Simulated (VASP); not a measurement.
Wanted: the native input for a VASP 6.6.1 run.

```yaml
Task: single point
Functional: PBE
Potentials_or_basis: VASP PAW PBE potentials, release 64 (In_d, Se)
Cutoff: 520 eV
k_mesh: 7 × 7 × 6
Occupations: fermi-dirac, width 0.02 eV
Spin: no spin polarisation
Dipole_correction: no
Further_INCAR_settings: ALGO = Normal; EDIFF = 1e-07; NBANDS = 27
```

The structure of InSe lies in POSCAR:

```
InSe
1.0
    5.8473526766     -1.9963209732      0.0381290268
    5.8884526766      2.1136790268      0.0792290268
   -1.5561791321      0.0272424071      4.3076622494
In Se
2 2
Direct
    0.8840000000      0.8840000000      0.0050000000
    0.1160000000      0.1160000000      0.9950000000
    0.6600000000      0.6600000000      0.6420000000
    0.3400000000      0.3400000000      0.3580000000
```

This cell differs from its parent crystal: equal xy, yz and zx shear strains of +2 %.

One way to write it, as run:

INCAR

```
SYSTEM = InSe
PREC = Accurate
ENCUT = 520
EDIFF = 1E-7
ISMEAR = -1
SIGMA = 0.02
LREAL = .False.
LASPH = .True.
NELM = 100
ALGO = Normal
ISIF = 2
LWAVE = .False.
LCHARG = .False.
GGA = PE
NBANDS = 27
```

KPOINTS

```
Automatic mesh
0
Gamma
  7 7 6
  0 0 0
```

Potentials or basis: VASP PAW PBE potentials, release 64 (In_d, Se).

Run with:

```bash
$ cat potpaw_PBE.64/In_d/POTCAR potpaw_PBE.64/Se/POTCAR > POTCAR
$ mpirun -np 1 vasp_std > vasp.out
```

It gave:

```yaml
Pressure: 2.8 GPa
Largest_force: 0.626 eV/Å
Band_gap_on_the_k_mesh: 0.85 eV (least direct gap 1.27 eV)
```

Caveat: the cell differs from its parent crystal (equal xy, yz and zx shear strains of +2 %); spin-orbit coupling is left out, which moves the levels of the heavy elements.

Run time: 6.8 min on 1 thread of Intel(R) Xeon(R) Platinum 8124M CPU @ 3.00GHz (Skylake/Cascade Lake), with other jobs on the host, peak memory 0.53 GiB.
